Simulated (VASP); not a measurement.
# TeIrSe in VASP: relaxation of the atoms with PBE+D3(BJ)

Aim: the relaxation of the atoms of TeIrSe with PBE+D3(BJ).

Everything below comes from runs of VASP 6.6.1. Logs are shortened: lines on timing, memory, paths and dates and some standing lists are left out, and cuts for length are marked.

## Step 1: The cell of the first run

The cell holds a slab with vacuum, 3 atoms: a = 3.465 Å, b = 3.518 Å, c = 32.000 Å, α = 90.00°, β = 90.00°, γ = 119.50°.

## Step 2: Relaxation of the atoms, PBE+D3(BJ) (strain along x -0.020)

Contents of INCAR:

```
SYSTEM = TeIrSe
PREC = Accurate
ENCUT = 520
EDIFF = 1E-7
ISMEAR = 0
SIGMA = 0.1
LREAL = .False.
LASPH = .True.
NELM = 100
ALGO = Normal
ISIF = 2
LWAVE = .False.
LCHARG = .False.
LDIPOL = .True.
IDIPOL = 3
DIPOL = 0.5 0.5 0.500
GGA = PE
IVDW = 12
IBRION = 2
NSW = 60
EDIFFG = -0.01
LUSENCCL = .False.
```

Contents of KPOINTS:

```
Automatic mesh
0
Gamma
  15 15 1
  0 0 0
```

Contents of POSCAR:

```
TeIrSe
1.0
    3.4650595456      0.0000000000      0.0000000000
   -1.7325297728      3.0620710124      0.0000000000
    0.0000000000      0.0000000000     32.0000000000
Ir Se Te
1 1 1
Direct
    0.0000000000      0.0000000000      0.5058701864
    0.3333333333      0.6666666667      0.5476183169
    0.3333333333      0.6666666667      0.4465114966
```

Potentials or basis: VASP PAW PBE potentials, release 64 (Ir, Se, Te).

Run with:

```
cat potpaw_PBE.64/Ir/POTCAR potpaw_PBE.64/Se/POTCAR potpaw_PBE.64/Te/POTCAR > POTCAR
mpirun -np 1 vasp_std > vasp.out
```

OUTCAR:

```text
SYSTEM = TeIrSe
   PREC = Accurate
   ENCUT = 520
   EDIFF = 1E-7
   ISMEAR = 0
   LREAL = .False.
   LASPH = .True.
   NELM = 100
   ISIF = 2
   GGA = PE
   IVDW = 12
   IBRION = 2
   NSW = 60
   EDIFFG = -0.01
 IVDW          = 12

 ion  position               nearest neighbor table
   1  0.000  0.000  0.506-   2 2.41   2 2.41   2 2.44   3 2.77   3 2.77   3 2.79
   2  0.333  0.667  0.548-   1 2.41   1 2.41   1 2.44   3 3.24
   3  0.333  0.667  0.447-   1 2.77   1 2.77   1 2.79   2 3.24

  LATTYP: Found a base centered orthorhombic cell.
 ALAT       =     3.4650595456
 B/A-ratio  =     1.7673987833
 C/A-ratio  =     9.2350505320

  Lattice vectors:

 A1 = (   1.7325297728,  -3.0620710124,   0.0000000000)
 A2 = (   1.7325297728,   3.0620710124,   0.0000000000)
 A3 = (   0.0000000000,   0.0000000000,  32.0000000000)

Analysis of symmetry for initial positions (statically):
=====================================================================
 Subroutine PRICEL returns:
 Original cell was already a primitive cell.

 Routine SETGRP: Setting up the symmetry group for a
 base centered orthorhombic supercell.

 Subroutine GETGRP returns: Found  2 space group operations
 (whereof  2 operations were pure point group operations)
 out of a pool of  8 trial point group operations.

The static configuration has the point symmetry C_1h.

Analysis of symmetry for dynamics (positions and initial velocities):
=====================================================================
 Subroutine PRICEL returns:
 Original cell was already a primitive cell.

 Routine SETGRP: Setting up the symmetry group for a
 base centered orthorhombic supercell.

 Subroutine GETGRP returns: Found  2 space group operations
 (whereof  2 operations were pure point group operations)
 out of a pool of  8 trial point group operations.

The dynamic configuration has the point symmetry C_1h.

 Subroutine INISYM returns: Found  2 space group operations
 (whereof  2 operations are pure point group operations),
 and found     1 'primitive' translations

----------------------------------------------------------------------------------------

                                     Primitive cell

  volume of cell :     339.5283

  direct lattice vectors                    reciprocal lattice vectors
     3.465059546  0.000000000  0.000000000     0.288595329  0.163288179 -0.000000000
    -1.732529773  3.062071012  0.000000000     0.000000000  0.326576358  0.000000000
     0.000000000  0.000000000 32.000000000     0.000000000 -0.000000000  0.031250000

  length of vectors
     3.465059546  3.518229427 32.000000000     0.331587535  0.326576358  0.031250000

[... 118 lines left out ...]
 maximum number of plane-waves:      9239
 NGX is ok and might be reduce to    28
   NGX = 13   NGY = 13   NGZ =119

 dipolmoment           0.000000      0.000000      0.015740 electrons x Angstroem

--------------------------------------- Ionic step        1  -------------------------------------------

 number of electron      20.9999999 magnetization

 Free energy of the ion-electron system (eV)
  ---------------------------------------------------
  ext. energy  EPLUGINS =         0.00000000
  ---------------------------------------------------
  free energy    TOTEN  =       -15.32434017 eV

  energy without entropy =      -15.31679240  energy(sigma->0) =      -15.32056628

------------------------ aborting loop because EDIFF is reached ----------------------------------------

 Edisp (eV)   -1.05644

 E8    (eV) :    -0.5001
[... 108 lines left out ...]
  FREE ENERGIE OF THE ION-ELECTRON SYSTEM (eV)
  ---------------------------------------------------
  free  energy   TOTEN  =       -16.3874264784 eV

  energy  without entropy=      -16.3798374678  energy(sigma->0) =      -16.38363197

 vacuum level on the upper side and lower side of the slab       (xc-potential included)        -0.192        -0.027

[... ionic steps 4 to 7 ...]

--------------------------------------- Ionic step        8  -------------------------------------------

 number of electron      21.0000001 magnetization

------------------------ aborting loop because EDIFF is reached ----------------------------------------
[... 77 lines left out ...]
--------------------------------------- Ionic step       10  -------------------------------------------

 number of electron      21.0000001 magnetization

 dipolmoment           0.000000      0.000000     -0.009211 electrons x Angstroem

 Free energy of the ion-electron system (eV)
  ---------------------------------------------------
  ext. energy  EPLUGINS =         0.00000000
  ---------------------------------------------------
  free energy    TOTEN  =       -15.33886650 eV

  energy without entropy =      -15.33126505  energy(sigma->0) =      -15.33506578

 E-fermi :  -1.9930     XC(G=0):  -2.4824

 val. band max:       -2.0143907475   @ k =   0.2667   0.3333   0.0000
 cond. band min:      -1.9891827951   @ k =   0.3333   0.2667   0.0000
 fundamental gap:      0.0252079524
 Fermi energy:        -1.9930081238

 k-point     1 :       0.0000    0.0000    0.0000
  band No.  band energies     occupation
      1     -17.2139      2.00000
      2     -14.9038      2.00000
      3      -8.5981      2.00000
      4      -6.7684      2.00000
      5      -6.6601      2.00000
      6      -5.2721      2.00000
      7      -5.1930      2.00000
      8      -5.0522      2.00000
      9      -3.2639      2.00000
     10      -0.5063      0.00000
     11      -0.4369      0.00000
     12       0.0022      0.00000
     13       0.2064      0.00000
     14       1.0332      0.00000
[... 377 lines left out ...]
      1     -16.9245      2.00000
      2     -14.5842      2.00000
      3      -8.1966      2.00000
      4      -7.3518      2.00000
      5      -6.6014      2.00000
      6      -5.7626      2.00000
      7      -5.1777      2.00000
      8      -4.8534      2.00000
      9      -3.4819      2.00000
     10      -1.7988      0.00602
     11      -1.2330      0.00000
     12      -0.8794      0.00000
     13      -0.1320      0.00000
     14       1.8642      0.00000

 [... further k-points ...]

------------------------ aborting loop because EDIFF is reached ----------------------------------------

 vacuum level on the upper side and lower side of the slab       (xc-potential included)        -0.110         0.047

 Edisp (eV)   -1.05035

 E8    (eV) :    -0.4970

  FORCE on cell =-STRESS in cart. coord.  units (eV):
  Direction    XX          YY          ZZ          XY          YZ          ZX
  --------------------------------------------------------------------------------------
  -------------------------------------------------------------------------------------
  Total       0.75032     0.37261    -0.00957     0.00000    -0.00141     0.00000
  in kB       3.54065     1.75826    -0.04517     0.00000    -0.00663     0.00000
  external pressure =        1.75 kB  Pullay stress =        0.00 kB
[... 18 lines left out ...]
  FREE ENERGIE OF THE ION-ELECTRON SYSTEM (eV)
  ---------------------------------------------------
  free  energy   TOTEN  =       -16.3892187418 eV

  energy  without entropy=      -16.3816172895  energy(sigma->0) =      -16.38541802

 reached required accuracy - stopping structural energy minimisation

 vacuum level on the upper side and lower side of the slab         2.147         2.303
```

Wall time 9.2 min (1 × NVIDIA H100 80GB with 1 thread of AMD EPYC 7R13 (Zen 3), shared host); peak memory 1.8 GiB.

Results:

| Property | Result |
| --- | --- |
| Free energy | -16.3892 eV |
| Energy gained by relaxing | 2.8 meV/atom |
| Ionic steps | 10 |
| Band gap on the k mesh | zero (an odd number of electrons rules out a gap without spin polarisation) |
| Dispersion energy per atom | -0.350 eV |

Forces on the atoms (eV/Å):
```
Ir   0.000  0.001 -0.002
Se   0.000 -0.001  0.001
Te   0.000  0.000  0.001
```

Step by step:
```tsv
step	energy change (eV)	largest force (eV/Å)	pressure (GPa)
1	0.0000	0.3476	0.52
2	-0.0065	0.1350	0.30
3	-0.0066	0.1392	0.27
4	-0.0080	0.0620	0.22
5	-0.0083	0.0328	0.18
6	-0.0084	0.0323	0.18
7	-0.0084	0.0142	0.17
8	-0.0084	0.0144	0.17
9	-0.0084	0.0103	0.17
10	-0.0084	0.0021	0.18
```

Final structure:
```
CELL_PARAMETERS angstrom
3.46506 0.00000 0.00000
-1.73253 3.06207 0.00000
0.00000 0.00000 32.00000
ATOMIC_POSITIONS crystal
Ir 0.00212 0.00425 0.50611
Se 0.33318 0.66637 0.54828
Te 0.33136 0.66272 0.44561
```

Levels at points of the mesh, in eV from the Fermi level:
```tsv
k point	band 7	band 8	band 9	band 10	band 11	band 12	band 13	band 14
(0.00, 0.00, 0.00)	-3.20	-3.06	-1.27	1.49	1.56	2.00	2.20	3.03
```

Caveat: the cell differs from its parent crystal (strain along x -0.020); spin-orbit coupling is left out, which moves the levels of the heavy elements.

The gap in the log of VASP goes by the Fermi energy; the results here count the filled bands.